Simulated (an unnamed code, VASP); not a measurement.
# B5As4: VASP beside the unnamed code

```
CELL_PARAMETERS angstrom
3.37140 0.00000 0.00000
0.00000 3.37140 0.00000
0.00000 0.00000 24.53575
ATOMIC_POSITIONS crystal
B 0.50000 0.50000 0.31176
B 0.00000 0.00000 0.40326
B 0.50000 0.50000 0.50000
B 0.00000 0.00000 0.59674
B 0.50000 0.50000 0.68824
As 0.50000 0.00000 0.35318
As 0.00000 0.50000 0.45123
As 0.50000 0.00000 0.54877
As 0.00000 0.50000 0.64682
```

Alike in both runs: functional PBEsol; k mesh 8 × 8 × 1; occupations gaussian, width 0.05 eV; no spin polarisation.

The unnamed code relaxed the structure, and its values are those at the end. VASP's run is a single point on that final structure, the one shown.

|  | VASP | unnamed code |
| --- | --- | --- |
| version | VASP 6.6.1 | unnamed code |
| potentials or method | VASP PAW PBE potentials, release 64 (B, As) | scalar-relativistic, plane waves, PAW |
| plane-wave cutoff (eV) | 520 | 420 |
| valence electrons in the cell | 35 | 75 |

```csv
,VASP,unnamed code,unnamed code less VASP
gap on the k mesh at the Fermi level (eV),none,none,-
rms of the force components (eV/Å),0.021,0.003,-0.0177
"work function, face that differs most (eV)",5.49,5.49,+0.002
```

VASP's potentials were made for PBE, not for PBEsol. A gap of «none» marks a metal or a gap that the smearing closes. With one functional, cell and mesh, what is left measures potentials, basis and numerics. VASP's potentials hold 35 valence electrons a cell and the unnamed code's 75, so a difference there can come from the potentials and not from the codes. The unnamed code's warnings: xc potential rough in thin density.

Cost of the runs:

|  | VASP | unnamed code |
| --- | --- | --- |
| wall time | not given | 5.8 min |
| run on | 1 core | 1 thread |
| processor | Intel Xeon 6975P-C (Granite Rapids) | Intel Xeon at 2.5 GHz (Skylake/Cascade Lake) |
| launch command | `mpirun -np 1 vasp_std > vasp.out` | `dft run input.yaml --threads 1 --pin off --max-ram 2560MiB --backend cpu --events-out ev --progress --plain --runs-dir out` |

Each time is that of a single run on a shared host, so it is rough. The unnamed code's time covers its whole relaxation, of 5 steps. The unnamed code was a development build.
